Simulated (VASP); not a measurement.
Here is a VASP 6.6.1 calculation.

INCAR

```
SYSTEM = CdS
PREC = Accurate
ENCUT = 630
EDIFF = 1E-6
ISMEAR = 0
SIGMA = 0.1
LREAL = .False.
LASPH = .True.
NELM = 120
ALGO = Normal
ISIF = 2
LWAVE = .False.
LCHARG = .True.
GGA = PE
LELF = .True.
LVHAR = .True.
NBANDS = 34
GGA_COMPAT = .False.
```

Contents of KPOINTS:

```
regular mesh
0
Gamma
  10 10 8
  0 0 0
```

POSCAR

```
CdS
1.0
    5.1592915644      0.0000000000      0.0000000000
    0.0000000000      5.1592915644      0.0000000000
    0.0000000000      0.0000000000      5.4827902790
Cd S
2 2
Direct
    0.0000000000      0.5000000000      0.0687869226
    0.5000000000      0.0000000000      0.9312130774
    0.0000000000      0.0000000000      0.0000000000
    0.5000000000      0.5000000000      0.0000000000
```

Potentials or basis: VASP PAW PBE potentials, release 64 (Cd_sv_GW, S).

Launch:

```bash
$ cat potpaw_PBE.64/Cd_sv_GW/POTCAR potpaw_PBE.64/S/POTCAR > POTCAR
$ mpirun -np 1 vasp_std > vasp.out
```

(1) Estimate the pressure.

(2) Predict the largest force.

(3) Estimate the band gap on the k mesh.

Results:

(1) -0.1 GPa.

(2) 0.006 eV/Å.

(3) zero (bands 26 and 27 overlap by 0.31 eV).

Caveat: semilocal functionals underestimate gaps, and a narrow one can read as zero.

Cost: the PBE single point behind this (4 atoms in its input) took 5.3 min of wall time on one MPI rank of Intel Xeon Platinum 8559C (Emerald Rapids). The host was shared, so the time is rough.
